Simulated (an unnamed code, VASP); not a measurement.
# Mg2CdSe3: VASP beside the unnamed code

```
CELL_PARAMETERS angstrom
-1.97765 1.97765 8.40246
1.97765 -1.97765 8.40246
1.97765 1.97765 -8.40246
ATOMIC_POSITIONS crystal
Mg 0.83311 0.83311 0.00000
Mg 0.16689 0.16689 0.00000
Cd 0.50000 0.50000 0.00000
Se 0.00000 0.00000 0.00000
Se 0.66957 0.66957 0.00000
Se 0.33043 0.33043 0.00000
```

Alike in both runs: functional PBE; k mesh 10 × 10 × 10; occupations gaussian, width 0.02 eV; no spin polarisation.

The unnamed code relaxed the structure, and its values are those at the end. VASP's run is a single point on that final structure, the one shown.

```csv
,VASP,unnamed code
version,VASP 6.6.1,unnamed code
potentials or method,"VASP PAW PBE potentials, release 64 (Mg, Cd, Se)","scalar-relativistic, plane waves, PAW"
plane-wave cutoff (eV),520,420
valence electrons in the cell,34,88
```

```csv
,VASP,unnamed code,unnamed code less VASP
gap on the k mesh at the Fermi level (eV),0.59,0.60,+0.012
least direct gap on the mesh (eV),1.24,1.25,+0.014
pressure (GPa),0.1,0.0,-0.06
rms of the force components (eV/Å),0.008,0.001,-0.0071
```

With one functional, cell and mesh, what is left measures potentials, basis and numerics. VASP's potentials hold 34 valence electrons a cell and the unnamed code's 88, so a difference there can come from the potentials and not from the codes.

Time and hardware:

- unnamed code: 169 s of wall time on 1 thread of an Intel Xeon Platinum 8259CL (Skylake/Cascade Lake), started by `dft run input.yaml --threads 1 --pin off --max-ram 2560MiB --backend cpu --events-out ev --progress --plain --runs-dir out`.

Each time is that of a single run on a shared host, so it is rough. The unnamed code's time covers its whole relaxation, of 3 steps. The unnamed code was a development build. These times show the scale of the cost.
